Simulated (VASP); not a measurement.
Crystal: Ba2Tl5V3O12.

```
Ba V Tl O
1.0
     4.23698    2.44622    6.12840
    -4.23698    2.44622    6.12840
     0.00000   -4.89244    6.12840
Ba V Tl O
2 3 5 12
Direct
  0.50000 0.50000 0.50000
  0.00000 0.00000 0.00000
  0.50000 0.50000 0.00000
  0.00000 0.50000 0.50000
  0.50000 0.00000 0.50000
  0.00000 0.00000 0.50000
  0.50000 0.00000 0.00000
  0.00000 0.50000 0.00000
  0.74045 0.74045 0.74045
  0.25955 0.25955 0.25955
  0.71652 0.08089 0.41242
  0.41242 0.71652 0.08089
  0.08089 0.41242 0.71652
  0.58757 0.91911 0.28348
  0.91911 0.28348 0.58757
  0.28348 0.58757 0.91911
  0.28348 0.91911 0.58757
  0.58757 0.28348 0.91911
  0.91911 0.58757 0.28348
  0.41242 0.08089 0.71652
  0.08089 0.71652 0.41242
  0.71652 0.41242 0.08089
```

```yaml
Program: VASP 6.6.1
Task: relaxation of cell and atoms
Functional: PBEsol
Potentials_or_basis: VASP PAW PBE potentials, release 64 (Ba_sv, V_sv, Tl_d, O)
Cutoff: 600 eV
k_mesh: 3 × 3 × 3
Occupations: fermi-dirac, width 0.05 eV
Spin: collinear spin, ferromagnetic start
Starting_moments: "[0.0, 0.0, 2.0, 2.0, 2.0, 0.0, 0.0, 0.0, 0.0, 0.0, 0.0, 0.0, 0.0, 0.0, 0.0, 0.0, 0.0, 0.0, 0.0, 0.0, 0.0, 0.0] μB"
```

At the start: pressure -4.0 GPa; volume 17.32 Å³/atom.

Question: How do energy, volume and symmetry change on relaxing?

Answer: Over 12 steps the energy falls by 11.8 meV/atom and the volume is 16.23 Å³/atom (-6.3 %); space group R-3m (No. 166, to 0.1 Å) before and after; moment 0.00 μB per cell.

The path:
```tsv
step	energy change (eV)	largest force (eV/Å)	pressure (GPa)	volume (Å³)
1	0.0000	0.1872	-4.01	381.11
2	-0.0461	0.9580	3.03	357.72
3	-0.1591	0.3705	-0.54	368.36
4	-0.1597	0.4086	-0.32	367.63
5	-0.2326	0.1746	-0.18	362.15
6	-0.2433	0.1276	-0.04	358.88
7	-0.2434	0.1256	-0.05	359.07
8	-0.2522	0.0795	0.02	358.17
9	-0.2554	0.0613	0.09	357.19
10	-0.2581	0.0487	-0.11	357.43
11	-0.2586	0.0589	-0.23	357.58
12	-0.2597	0.0083	0.02	356.95
```

Final structure:
```
CELL_PARAMETERS angstrom
4.13665 2.38829 6.02179
-4.13665 2.38829 6.02179
0.00000 -4.77659 6.02179
ATOMIC_POSITIONS crystal
Ba 0.50000 0.50000 0.50000
Ba 0.00000 0.00000 0.00000
V 0.50000 0.50000 0.00000
V 0.00000 0.50000 0.50000
V 0.50000 0.00000 0.50000
Tl 0.00000 0.00000 0.50000
Tl 0.50000 0.00000 0.00000
Tl 0.00000 0.50000 0.00000
Tl 0.74167 0.74167 0.74167
Tl 0.25833 0.25833 0.25833
O 0.71846 0.08443 0.40905
O 0.40905 0.71846 0.08443
O 0.08443 0.40905 0.71846
O 0.59095 0.91556 0.28154
O 0.91556 0.28153 0.59095
O 0.28153 0.59095 0.91556
O 0.28153 0.91556 0.59095
O 0.59095 0.28153 0.91556
O 0.91556 0.59095 0.28154
O 0.40905 0.08443 0.71846
O 0.08443 0.71846 0.40905
O 0.71846 0.40905 0.08443
```

Caveat: the moments typed at the start vanished in this run; the PAW data sets were made with another functional, which shifts forces and pressure a little.

Time and hardware: the PBEsol cell relaxation behind this (22 atoms in its input) took 49 min (wall time) on 4 MPI ranks of Intel Xeon 6975P-C (Granite Rapids). The command was `mpirun -np 4 vasp_std > vasp.out`. The host was shared, so the time is rough.
